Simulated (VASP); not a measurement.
Set up this calculation in VASP 6.6.1, as the native input.

| Item | Value |
| --- | --- |
| Task | single point |
| Functional | PBE |
| Potentials or basis | VASP PAW PBE potentials, release 64 (Ni) |
| Cutoff | 520 eV |
| k mesh | 15 × 15 × 15 |
| Occupations | fermi-dirac, width 0.1 eV |
| Spin | no spin polarisation |
| Dipole correction | no |
| Further INCAR settings | ALGO = Normal; EDIFF = 1e-06; NBANDS = 11 |

The structure of Ni lies in POSCAR:

```
Ni
1.0
    0.0000000000      1.7572466680      1.7572466680
    1.7572466680      0.0000000000      1.7572466680
    1.7572466680      1.7572466680      0.0000000000
Ni
1
Direct
    0.0000000000      0.0000000000      0.0000000000
```

These files were run (other wordings do the same):

INCAR

```
PREC = Accurate
ENCUT = 520
EDIFF = 1E-6
ISMEAR = -1
SIGMA = 0.1
LREAL = F
LASPH = T
NELM = 80
ALGO = Normal
ISIF = 2
LWAVE = F
LCHARG = F
GGA = PE
NBANDS = 11
```

KPOINTS

```
Automatic mesh
0
Gamma
  15 15 15
```

Potentials or basis: VASP PAW PBE potentials, release 64 (Ni).

Launch:

```bash
$ cat potpaw_PBE.64/Ni/POTCAR > POTCAR
$ mpirun -np 1 vasp_std > vasp.out
```

It gave:

The pressure is 0.0 GPa and the band gap on the k mesh is zero (band 5 reaches 9.38 eV, above the bottom of band 6 at 8.43 eV).

Caveat: the run has no spin polarisation.

Run time: 9.3 s on 1 thread of Intel Xeon 6975P-C, with other jobs on the host, peak memory 0.13 GiB.
